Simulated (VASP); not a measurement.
Set up this calculation in VASP 6.6.1, as the native input.

| Quantity | Value |
| --- | --- |
| Task | single point |
| Functional | PBE |
| Potentials or basis | VASP PAW PBE potentials, release 64 (Ni, Si) |
| Cutoff | 600 eV |
| k mesh | 4 × 4 × 5, shifted |
| Occupations | fermi-dirac, width 0.1 eV |
| Spin | collinear spin, zero start |
| Starting moments | [0.0, 0.0, 0.0, 0.0, 0.0, 0.0, 0.0, 0.0] μB |
| Hubbard terms | Ni d U = 1.17 eV |
| Dipole correction | no |
| Further INCAR settings | ALGO = Normal; EDIFF = 1e-06; NBANDS = 48 |

The structure of SiNi3 lies in POSCAR:

```
SiNi3
1.0
   -3.6048095700     -3.6048095700      0.0000000000
   -3.6048095700      3.6048095700      0.0000000000
    0.0000000000      0.0000000000     -3.6048095700
Ni Si
6 2
Direct
    0.7500000000      0.2500000000      0.5000000000
    0.2500000000      0.7500000000      0.5000000000
    0.7500000000      0.7500000000      0.5000000000
    0.2500000000      0.2500000000      0.5000000000
    0.0000000000      0.5000000000      0.0000000000
    0.5000000000      0.0000000000      0.0000000000
    0.0000000000      0.0000000000      0.0000000000
    0.5000000000      0.5000000000      0.0000000000
```

One way to write it, as run:

INCAR

```
SYSTEM = SiNi3
PREC = Accurate ; ENCUT = 600
EDIFF = 1E-6 ; ISMEAR = -1
SIGMA = 0.1 ; LREAL = .False.
LASPH = .True. ; NELM = 200
ALGO = Normal ; ISIF = 2
LWAVE = .False. ; LCHARG = .False.
ISPIN = 2 ; MAGMOM = 0 0 0 0 0 0 0 0
LORBIT = 11 ; LMAXMIX = 4
LDAU = .True. ; LDAUTYPE = 2
LDAUL = 2 -1 ; LDAUU = 1.17 0
LDAUJ = 0 0 ; LDAUPRINT = 1
GGA = PE ; NBANDS = 48
GGA_COMPAT = .False.
```

KPOINTS

```
Automatic mesh
0
Gamma
  4 4 5
  0.5 0.5 0.5
```

Potentials or basis: VASP PAW PBE potentials, release 64 (Ni, Si).

Command:

```bash
$ cat potpaw_PBE.64/Ni/POTCAR potpaw_PBE.64/Si/POTCAR > POTCAR
$ mpirun -np 1 vasp_std > vasp.out
```

Results of the run:

```
Pressure                                              : -16.2 GPa
Band gap on the k mesh                                : zero (filled and empty bands overlap)
Net moment                                            : 0.00 μB per cell
Valence electrons inside the program's atomic spheres : Ni 9.34; Si 1.50
```

Caveat: the cell stands under tension; no moment was typed at the start, so none could form; the U is typed as a test and isn't derived for this compound.

Wall time 84 s on 1 thread of Oxide Virtual Turin-like Processor, with other jobs on the host, peak memory 0.25 GiB.
